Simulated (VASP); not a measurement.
Input of a VASP 6.6.1 run:

The input POSCAR:

```
ZnS
1.0
    0.0154909935      2.6940858343      2.6940858343
    2.6940858343      0.0154909935      2.6940858343
    2.7095768279      2.7095768279      0.0000000001
Zn S
1 1
Direct
    0.0010316987      0.0010316987     -0.0010316987
    0.2489683013      0.2489683013      0.2510316987
```

The input INCAR.step1:

```
SYSTEM = ZnS
ALGO     = Normal         ! electronic algorithm
EDIFF    = 1E-5           ! SCF threshold, eV
ENCUT    = 520            ! plane-wave cutoff, eV
GGA      = PE             ! functional
ISIF     = 2              ! what is computed and relaxed
ISMEAR   = 0              ! smearing method
KPAR     = 2            
LASPH    = .True.         ! aspherical terms in the spheres
LCHARG   = .False.        ! write CHGCAR
LREAL    = .False.        ! projectors in reciprocal space
LWAVE    = .True.         ! write WAVECAR
NBANDS   = 16             ! bands
NELM     = 100            ! most SCF steps
PREC     = Accurate       ! precision mode
SIGMA    = 0.01           ! smearing width, eV
```

INCAR.step2

```
SYSTEM = ZnS
ALGO     = Normal         ! electronic algorithm
EDIFF    = 1E-7           ! SCF threshold, eV
ENCUT    = 520            ! plane-wave cutoff, eV
GGA      = PE             ! functional
HFSCREEN = 0.2079         ! screening, 1/A
ISIF     = 2              ! what is computed and relaxed
ISMEAR   = 0              ! smearing method
ISTART   = 1            
KPAR     = 2            
LASPH    = .True.         ! aspherical terms in the spheres
LCHARG   = .False.        ! write CHGCAR
LHFCALC  = .True.         ! exact exchange
LREAL    = .False.        ! projectors in reciprocal space
LWAVE    = .False.        ! write WAVECAR
NBANDS   = 16             ! bands
NELM     = 100            ! most SCF steps
PREC     = Accurate       ! precision mode
PRECFOCK = Normal       
SIGMA    = 0.01           ! smearing width, eV
```

The input KPOINTS:

```
k-points
0
Gamma
  6 6 6
  0 0 0
```

Potentials or basis: VASP PAW PBE potentials, release 64 (Zn, S).

Launch:

```sh
$ cat potpaw_PBE.64/Zn/POTCAR potpaw_PBE.64/S/POTCAR > POTCAR
$ cp INCAR.step1 INCAR
$ mpirun -np 2 vasp_std > vasp.out
$ cp INCAR.step2 INCAR
$ mpirun -np 2 vasp_std > vasp.out
```

What does it give for the pressure?

1.6 GPa.

Predict the band gap on the k mesh.

3.33 eV.

Forces in eV/Å, atoms in the order of the input:
```
Zn   0.000  0.000  0.002
S    0.000  0.000 -0.002
```

Caveat: the cell differs from its parent crystal (shear xy strain +1.1%); the PAW data sets were made with another functional, which shifts forces and pressure a little.

The HSE06 single point behind this (2 atoms in its input) needed 79 min (wall time) on 2 MPI ranks of Intel Xeon Platinum 8259CL (Skylake/Cascade Lake). The host was shared with other jobs.
